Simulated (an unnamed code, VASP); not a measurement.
**Zn5S6 in VASP and in the unnamed code**

```
CELL_PARAMETERS angstrom
0.00000 0.00000 -6.30464
-5.76610 -3.32906 0.00000
0.00000 6.65812 0.00000
ATOMIC_POSITIONS crystal
Zn 0.00583 0.00000 0.33333
Zn 0.00583 0.33333 0.00000
Zn 0.49661 0.33776 0.33776
Zn 0.49661 0.66667 0.99557
Zn 0.49661 0.99557 0.66667
S 0.62068 0.66667 0.66667
S 0.62576 0.00000 0.33333
S 0.62576 0.33333 0.00000
S 0.12553 0.32895 0.32895
S 0.12553 0.66667 0.00439
S 0.12553 0.00439 0.66667
```

Change from the starting cell: Zn vacancy (site b), charge +0, atoms relaxed at the host's cell.

Alike in both runs: functional PBE; k mesh 2 × 2 × 2; occupations gaussian, width 0.01 eV; collinear spin.

The unnamed code relaxed the structure, and its values are those at the end. VASP's run is a single point on that final structure, the one shown.

|  | VASP | unnamed code |
| --- | --- | --- |
| version | VASP 6.6.1 | unnamed code |
| potentials or method | VASP PAW PBE potentials, release 64 (Zn, S) | scalar-relativistic, plane waves, PAW |
| plane-wave cutoff (eV) | 520 | 420 |
| valence electrons in the cell | 96 | 96 |

|  | VASP | unnamed code | unnamed code less VASP |
| --- | --- | --- | --- |
| rms of the force components (eV/Å) | 0.008 | 0.003 | -0.0046 |
| net moment per atom (μB) | 0.07 | 0.07 | 0.000 |

The k mesh is coarse, so the values compare programs but aren't converged.

How long it took:

- unnamed code: 11 s of wall time on 4 threads of an Arm Neoverse V1, started by `dft run input.yaml --threads 4 --pin off --max-ram 8192MiB --backend cpu --events-out ev --progress --plain --runs-dir out`.

Each run was timed once on a shared host, so it is rough. The unnamed code's time covers its whole relaxation, of 4 steps. The unnamed code was a development build.
